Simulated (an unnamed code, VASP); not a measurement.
# Sb2S in VASP and in the unnamed code

The input INCAR:

```
PREC = Accurate
ENCUT = 500
EDIFF = 1E-6
ISMEAR = -1
SIGMA = 0.1
LREAL = F
LASPH = T
NELM = 120
ALGO = Normal
ISIF = 2
LWAVE = F
LCHARG = F
GGA = RP
NBANDS = 15
GGA_COMPAT = F
```

KPOINTS

```
Automatic mesh
0
Gamma
  4 4 4
```

File POSCAR:

```
Sb2S
1.0
    0.0000000000      3.8429670000      3.8429670000
    3.8429670000      0.0000000000      3.8429670000
    3.8429670000      3.8429670000      0.0000000000
Sb S
2 1
Direct
    0.2500000000      0.2500000000      0.2500000000
    0.7500000000      0.7500000000      0.7500000000
    0.0000000000      0.0000000000      0.0000000000
```

Input for the unnamed code:

```yaml
crystal:
  lattice:
    - [0.0, 3.842967, 3.842967]
    - [3.842967, 0.0, 3.842967]
    - [3.842967, 3.842967, 0.0]
  atoms:
    - { symbol: Sb, position: [0.25, 0.25, 0.25] }
    - { symbol: Sb, position: [0.75, 0.75, 0.75] }
    - { symbol: S, position: [0.0, 0.0, 0.0] }
  symmetry: { tolerance: 0.0003 }
kpoints:
  mp_grid: { grid: [4, 4, 4], shift: [0, 0, 0] }
magnetization:
  spin_polarized: false
scf:
  occupations: { method: fermi_dirac }
  mixing: { preconditioner: resta }
hamiltonian:
  pseudopotentials: { kind: paw }
  xc: rpbe
basis:
  ecutwfc: 500
output:
  forces: true
  stress: true
  eigenvalues: true
  write_density: true
  write_potential: true
  elf: true
  volumetric_format: npy
```

Alike in both runs: task single point; functional RPBE; k mesh 4 × 4 × 4; no spin polarisation.

|  | VASP | unnamed code |
| --- | --- | --- |
| version | VASP 6.6.1 | unnamed code |
| potentials or method | VASP PAW PBE potentials, release 64 (Sb, S), cutoff 500 eV | PAW plane waves |
| occupations | fermi-dirac, width 0.1 eV | fermi-dirac |
| valence electrons in the cell | 16 | 36 |

|  | VASP | unnamed code | unnamed code less VASP |
| --- | --- | --- | --- |
| gap on the k mesh at the Fermi level (eV) | none | none | - |
| pressure (GPa) | -7.2 | -7.2 | +0.06 |

VASP's potentials were made for PBE, not for RPBE. A gap of «none» marks a metal or a gap that the smearing closes. VASP's potentials hold 16 valence electrons a cell and the unnamed code's 36, so a difference there can come from the potentials and not from the codes.

Neither program's run includes spin-orbit coupling.

How long it took:

|  | VASP | unnamed code |
| --- | --- | --- |
| wall time | not given | 1.7 s |
| run on | 1 core | 1 thread |
| processor | Intel Xeon Platinum 8488C (Sapphire Rapids) | AMD EPYC 7R13 (Zen 3) |
| launch command | `mpirun -np 1 vasp_std > vasp.out` | `dft run input.yaml --threads 1 --pin off --max-ram 2560MiB --backend cpu --events-out ev --progress --plain --runs-dir out` |

Each run was timed once on a shared host, so it is rough. A run may also have computed things that aren't shown. The unnamed code was a development build. These times show the scale of the cost.
